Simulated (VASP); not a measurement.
# Zr in VASP: single point with LDA

Aim: the single point of Zr with LDA.

Program: VASP 6.6.1. These are calculated values, not measurements. Logs are shortened: lines on timing, memory, paths and dates and some standing lists are left out, and cuts for length are marked.

## (1) The cell of the first run

The cell holds a slab with vacuum, 3 atoms: a = 3.126 Å, b = 3.126 Å, c = 24.894 Å, α = 90.00°, β = 90.00°, γ = 120.00°.

## (2) Single point, LDA

INCAR reads:

```
  PREC = Accurate
  ENCUT = 400
  EDIFF = 1E-6
  ISMEAR = 1
  SIGMA = 0.1
  LREAL = False
  LASPH = True
  NELM = 120
  ALGO = Normal
  ISIF = 2
  LWAVE = False
  LCHARG = True
  LDIPOL = True
  IDIPOL = 3
  DIPOL = 0.5 0.5 0.382
  GGA = CA
  LELF = True
  LVHAR = True
  LVACPOTAV = True
  NBANDS = 25
  GGA_COMPAT = False
  NELMDL = -8
```

KPOINTS reads:

```
Automatic mesh
0
Gamma
  12 12 1
```

POSCAR reads:

```
Zr
1.0
    3.1258061386      0.0000000000      0.0000000000
   -1.5629030693      2.7070275233      0.0000000000
    0.0000000000      0.0000000000     24.8940815887
Zr
3
Direct
    0.3333333333      0.6666666667      0.2811913336
    0.6666666667      0.3333333333      0.3795653019
    0.3333333333      0.6666666667      0.4839162916
```

Potentials or basis: VASP PAW LDA potentials, release 64 (Zr_sv).

The run is started by

```bash
$ cat potpaw_LDA.64/Zr_sv/POTCAR > POTCAR
$ mpirun -np 1 vasp_std > vasp.out
```

OUTCAR:

```text
PREC = Accurate
   ENCUT = 400
   EDIFF = 1E-6
   ISMEAR = 1
   LREAL = False
   LASPH = True
   NELM = 120
   ISIF = 2
   GGA = CA
   NELMDL = -8

 ion  position               nearest neighbor table
   1  0.333  0.667  0.281-   2 3.04   2 3.04   2 3.04
   2  0.667  0.333  0.380-   1 3.04   1 3.04   1 3.04   3 3.16   3 3.16   3 3.16
   3  0.333  0.667  0.484-   2 3.16   2 3.16   2 3.16

  LATTYP: Found a hexagonal cell.
 ALAT       =     3.1258061386
 C/A-ratio  =     7.9640516670

  Lattice vectors:

 A1 = (   3.1258061386,   0.0000000000,   0.0000000000)
 A2 = (  -1.5629030693,   2.7070275233,   0.0000000000)
 A3 = (   0.0000000000,   0.0000000000,  24.8940815887)

Analysis of symmetry for initial positions (statically):
=====================================================================
 Subroutine PRICEL returns:
 Original cell was already a primitive cell.

 Routine SETGRP: Setting up the symmetry group for a
 hexagonal supercell.

 Subroutine GETGRP returns: Found  6 space group operations
 (whereof  6 operations were pure point group operations)
 out of a pool of 24 trial point group operations.

The static configuration has the point symmetry C_3v.

Analysis of symmetry for dynamics (positions and initial velocities):
=====================================================================
 Subroutine PRICEL returns:
 Original cell was already a primitive cell.

 Routine SETGRP: Setting up the symmetry group for a
 hexagonal supercell.

 Subroutine GETGRP returns: Found  6 space group operations
 (whereof  6 operations were pure point group operations)
 out of a pool of 24 trial point group operations.

The dynamic configuration has the point symmetry C_3v.

 Subroutine INISYM returns: Found  6 space group operations
 (whereof  6 operations are pure point group operations),
 and found     1 'primitive' translations

----------------------------------------------------------------------------------------

                                     Primitive cell

  volume of cell :     210.6448

  direct lattice vectors                    reciprocal lattice vectors
     3.125806139  0.000000000  0.000000000     0.319917473  0.184704439  0.000000000
    -1.562903069  2.707027523  0.000000000     0.000000000  0.369408878  0.000000000
     0.000000000  0.000000000 24.894081589     0.000000000  0.000000000  0.040170191

  length of vectors
     3.125806139  3.125806139 24.894081589     0.369408878  0.369408878  0.040170191

  position of ions in fractional coordinates (direct lattice)
     0.333333333  0.666666667  0.281191334
     0.666666667  0.333333333  0.379565302
     0.333333333  0.666666667  0.483916292

  ion indices of the primitive-cell ions
   primitive index   ion index
                 1           1
                 2           2
                 3           3

----------------------------------------------------------------------------------------

 KPOINTS: Automatic mesh

Automatic generation of k-mesh.
 Grid dimensions read from file:
 generate k-points for:   12   12    1

 Generating k-lattice:

  Cartesian coordinates                     Fractional coordinates (reciprocal lattice)
     0.026659789  0.015392037  0.000000000     0.083333333 -0.000000000  0.000000000
     0.000000000  0.030784073  0.000000000     0.000000000  0.083333333  0.000000000
     0.000000000  0.000000000  0.040170191     0.000000000  0.000000000  1.000000000

  Length of vectors
     0.030784073  0.030784073  0.040170191

  Shift w.r.t. Gamma in fractional coordinates (k-lattice)
     0.000000000  0.000000000  0.000000000

 Subroutine IBZKPT returns following result:
 ===========================================

 Found     19 irreducible k-points:

 Following reciprocal coordinates:
            Coordinates               Weight
  0.000000  0.000000  0.000000      1.000000
  0.083333  0.000000  0.000000      6.000000
  0.166667 -0.000000  0.000000      6.000000
  0.250000  0.000000  0.000000      6.000000
  0.333333 -0.000000  0.000000      6.000000
  0.416667 -0.000000  0.000000      6.000000
[... 11 lines left out ...]
  0.333333  0.250000  0.000000     12.000000
  0.333333  0.333333  0.000000      2.000000
   k-points           NKPTS =     19   k-points in BZ     NKDIM =     19   number of bands    NBANDS=     25
   number of dos      NEDOS =    301   number of ions     NIONS =      3
   total plane-waves  NPLWV =  64800
   dimension x,y,z NGX =    20 NGY =   20 NGZ =  162
   dimension x,y,z NGXF=    40 NGYF=   40 NGZF=  324
   ions per type =               3
   NGX,Y,Z   is equivalent  to a cutoff of  10.64, 10.64, 10.82 a.u.
   NGXF,Y,Z  is equivalent  to a cutoff of  21.27, 21.27, 21.64 a.u.
 SYSTEM =  unknown system
   PREC   = accura    normal or accurate (medium, high low for compatibility)
   ISTART =      0    job   : 0-new  1-cont  2-samecut
   ICHARG =      2    charge: 1-file 2-atom 10-const
   ISPIN  =      1    spin polarized calculation?
   LNONCOLLINEAR =      F non collinear calculations
   LSORBIT =      F    spin-orbit coupling
   LASPH  =      T    aspherical Exc in radial PAW
   ENCUT  =  400.0 eV  29.40 Ry    5.42 a.u.   5.10  5.10 40.60*2*pi/ulx,y,z
   NELM   =    120;   NELMIN=  2; NELMDL= -8     # of ELM steps
   EDIFF  = 0.1E-05   stopping-criterion for ELM
   LREAL  =      F    real-space projection
   EDIFFG = 0.1E-04   stopping-criterion for IOM
   NSW    =      0    number of steps for IOM
   IBRION =     -1    ionic relax: 0-MD 1-quasi-New 2-CG
   NFREE  =      0    steps in history (QN), initial steepest desc. (CG)
   ISIF   =      2    stress and relaxation
   ISYM   =      2    0-nonsym 1-usesym 2-fastsym
   POTIM  = 0.5000    time-step for ionic-motion
   TEBEG  =    0.0;   TEEND  =   0.0 temperature during run
   PSTRESS=    0.0 pullay stress
   NELECT =      36.0000    total number of electrons
   NUPDOWN=      -1.0000    fix difference up-down
   EMIN   =  10.00;   EMAX   =-10.00  energy-range for DOS
   EFERMI =   0.00;   METHOD = LEGACY
   ISMEAR =     1;   SIGMA  =   0.10  broadening in eV -4-tet -1-fermi 0-gaus
   EFERMI_NEDOS =   21; number of points for ismear=-14 and -15
   IALGO  =     38    algorithm
   IMIX   =      4    mixing-type and parameters
     AMIX     =   0.40;   BMIX     =  1.00
     AMIX_MAG =   1.60;   BMIX_MAG =  1.00
  volume/ion in A,a.u.               =      70.21       473.83
  Fermi-wavevector in a.u.,A,eV,Ry     =   0.908501  1.716818 11.229895  0.825374
  Thomas-Fermi vector in A             =   2.032435
   LORBIT       =      0    0 simple, 1 ext, 2 COOP (PROOUT), +10 PAW based schemes
   GGA     = CA    functional components
   LHFCALC =     F    Hartree Fock is set to
   AEXX    =    0.0000 exact exchange contribution
   IVDW    =     0    specifies the selected vdW correction
   LEPSILON=     F    determine dielectric tensor
   LRPA    =     F    only Hartree local field effects (RPA)
 non-spin polarized calculation
 Methfessel and Paxton  Order N= 1 SIGMA  =   0.10
  energy-cutoff  :      400.00
  volume of cell :      210.64
 maximum number of plane-waves:      3865
   NGX = 11   NGY = 11   NGZ = 81

 dipolmoment           0.000000      0.000000      0.008509 electrons x Angstroem

 number of electron      36.0000000 magnetization

 dipolmoment           0.000000      0.000000     -0.006345 electrons x Angstroem

 Free energy of the ion-electron system (eV)
  ---------------------------------------------------
  ext. energy  EPLUGINS =         0.00000000
  ---------------------------------------------------
  free energy    TOTEN  =       -25.94756193 eV

  energy without entropy =      -25.94480053  energy(sigma->0) =      -25.94664146

 E-fermi :  -0.0704     XC(G=0):  -4.4516

 val. band max:       -0.0826669798   @ k =   0.2500   0.0000   0.0000
 cond. band min:      -0.0466450013   @ k =   0.0833   0.0000   0.0000
 fundamental gap:      0.0360219785
 Fermi energy:        -0.0703833136

 k-point     1 :       0.0000    0.0000    0.0000
  band No.  band energies     occupation
      1     -48.4869      2.00000
      2     -48.4632      2.00000
      3     -48.0517      2.00000
      4     -27.0114      2.00000
      5     -26.7123      2.00000
      6     -26.1566      2.00000
[... 17 lines left out ...]
     24       1.4416     -0.00000
     25       1.4416     -0.00000

 k-point     2 :       0.0833    0.0000    0.0000
  band No.  band energies     occupation
      1     -48.4780      2.00000
      2     -48.4543      2.00000
      3     -48.0439      2.00000
      4     -26.9917      2.00000
      5     -26.7078      2.00000
      6     -26.2263      2.00000
[... 17 lines left out ...]
     24       1.3825     -0.00000
     25       1.6191     -0.00000

 k-point     3 :       0.1667   -0.0000    0.0000
  band No.  band energies     occupation
      1     -48.4536      2.00000
      2     -48.4297      2.00000
      3     -48.0225      2.00000
      4     -26.9388      2.00000
      5     -26.7005      2.00000
      6     -26.4109      2.00000
[... 17 lines left out ...]
     24       1.7166     -0.00000
     25       2.1265      0.00000

 k-point     4 :       0.2500    0.0000    0.0000
  band No.  band energies     occupation
      1     -48.4202      2.00000
      2     -48.3957      2.00000
      3     -47.9933      2.00000
      4     -26.8807      2.00000
      5     -26.7172      2.00000
      6     -26.6298      2.00000
[... 17 lines left out ...]
     24       2.3979      0.00000
     25       2.5782      0.00000
[... 337 lines left out ...]
 k-point    17 :       0.2500    0.2500    0.0000
  band No.  band energies     occupation
      1     -48.3533      2.00000
      2     -48.3264      2.00000
      3     -47.9342      2.00000
      4     -26.9719      2.00000
      5     -26.9144      2.00000
      6     -26.8004      2.00000
[... 17 lines left out ...]
     24       2.9434      0.00000
     25       3.1923      0.00000

 k-point    18 :       0.3333    0.2500    0.0000
  band No.  band energies     occupation
      1     -48.3411      2.00000
      2     -48.3135      2.00000
      3     -47.9233      2.00000
      4     -26.9747      2.00000
      5     -26.9313      2.00000
      6     -26.7953      2.00000
[... 17 lines left out ...]
     24       3.4388      0.00000
     25       3.5511      0.00000

 k-point    19 :       0.3333    0.3333    0.0000
  band No.  band energies     occupation
      1     -48.3366      2.00000
      2     -48.3087      2.00000
      3     -47.9193      2.00000
      4     -26.8949      2.00000
      5     -26.8457      2.00000
      6     -26.8000      2.00000
[... 17 lines left out ...]
     24       3.5271      0.00000
     25       3.6073      0.00000

------------------------ aborting loop because EDIFF is reached ----------------------------------------

  FORCE on cell =-STRESS in cart. coord.  units (eV):
  Direction    XX          YY          ZZ          XY          YZ          ZX
  --------------------------------------------------------------------------------------
  -------------------------------------------------------------------------------------
  Total       -2.1806658     -2.1806658     -0.9912645      0.0000000      0.0000000     -0.0000000
  in kB      -16.5862754    -16.5862754     -7.5396177      0.0000000      0.0000000     -0.0000000
  external PRESSURE =     -13.5707228 kB  Pullay stress =       0.0000000 kB

 VOLUME and BASIS-vectors are now :
 -----------------------------------------------------------------------------
  energy-cutoff  :      400.00
  volume of cell :      210.64
      direct lattice vectors                 reciprocal lattice vectors
     3.125806139  0.000000000  0.000000000     0.319917473  0.184704439  0.000000000
    -1.562903069  2.707027523  0.000000000     0.000000000  0.369408878  0.000000000
     0.000000000  0.000000000 24.894081589     0.000000000  0.000000000  0.040170191

 POSITION                                       TOTAL-FORCE (eV/Angst)
 -----------------------------------------------------------------------------------
     -0.00000      1.80469      7.00000        -0.000000     -0.000000     -0.027172
      1.56290      0.90234      9.44893        -0.000000      0.000000      0.386974
     -0.00000      1.80469     12.04665         0.000000      0.000000     -0.359802
 -----------------------------------------------------------------------------------
    total drift:                                0.000000     -0.000000      0.000106

  FREE ENERGIE OF THE ION-ELECTRON SYSTEM (eV)
  ---------------------------------------------------
  free  energy   TOTEN  =       -25.9475619303 eV

  energy  without entropy=      -25.9448005315  energy(sigma->0) =      -25.94664146

 vacuum level on the upper side and lower side of the slab         4.342         4.478
```

Run time: 2 min. Hardware: 1 thread of Intel Xeon (Emerald Rapids), shared host; peak memory 0.22 GiB.

What came out:

* Free energy: -25.9476 eV
* Largest force: 0.387 eV/Å
* Band gap on the k mesh: zero (bands 18 and 19 overlap by 0.92 eV)

Forces in eV/Å, atoms in the order of the input:
```
Zr   0.000  0.000 -0.027
Zr   0.000  0.000  0.387
Zr   0.000  0.000 -0.360
```

The gap in the log of VASP goes by the Fermi energy; the results here count the filled bands.